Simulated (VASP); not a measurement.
La2O3:

```
La O
1.0
     6.26678    0.00000    0.00000
    -3.13339    5.42719    0.00000
     0.00000    0.00000    3.29977
La O
2 3
Direct
  0.33333 0.66667 0.50000
  0.66667 0.33333 0.50000
  0.49199 0.49199 0.00000
  0.00000 0.50801 0.00000
  0.50801 0.00000 0.00000
```

* Program: VASP 6.6.1
* Task: relaxation of cell and atoms
* Functional: PBEsol
* Potentials or basis: VASP PAW PBE potentials, release 64 (La, O)
* Cutoff: 600 eV
* k mesh: 3 × 3 × 6
* Occupations: gaussian, width 0.01 eV
* Spin: no spin polarisation

At the start: pressure -1.3 GPa; volume 22.45 Å³/atom.

How do energy, volume and symmetry change on relaxing?

Over 16 steps the energy falls by 5.0 meV/atom and the volume is 22.34 Å³/atom (-0.5 %); space group P-62m (No. 189, to 0.1 Å) before, P6/mmm (No. 191, to 0.1 Å).

The path:
```csv
step,energy change (eV),largest force (eV/Å),pressure (GPa),volume (Å³)
1,0.0000,0.0617,-1.28,112.23
2,-0.0012,0.0471,2.35,109.32
3,-0.0182,0.0543,0.50,110.75
4,-0.0210,0.0555,-0.01,111.56
5,-0.0210,0.0555,-0.06,111.63
6,-0.0214,0.0523,0.00,111.60
7,-0.0224,0.0423,0.16,111.48
8,-0.0229,0.0228,0.45,111.25
9,-0.0229,0.0214,0.46,111.27
10,-0.0232,0.0200,0.41,111.30
11,-0.0236,0.0151,0.35,111.36
12,-0.0242,0.0052,0.23,111.50
13,-0.0243,0.0153,-0.04,111.76
14,-0.0244,0.0056,0.08,111.64
15,-0.0246,0.0043,0.05,111.66
16,-0.0248,0.0009,-0.04,111.69
```

Final structure:
```
La O
1.0
     6.30046    0.00000    0.00000
    -3.15023    5.45636    0.00000
     0.00000    0.00000    3.24898
La O
2 3
Cartesian
  0.0000 3.6376 1.6245
  3.1502 1.8188 1.6245
  1.5753 2.7286 0.0000
  4.7256 2.7278 0.0000
  3.1498 0.0000 0.0000
```

Caveat: the PAW data sets were made with another functional, which shifts forces and pressure a little.

Time and hardware: the PBEsol cell relaxation behind this (5 atoms in its input) needed 4 min on one MPI rank of Intel Xeon 6975P-C (Granite Rapids). Command: `mpirun -np 1 vasp_std > vasp.out`. The host was shared with other jobs.
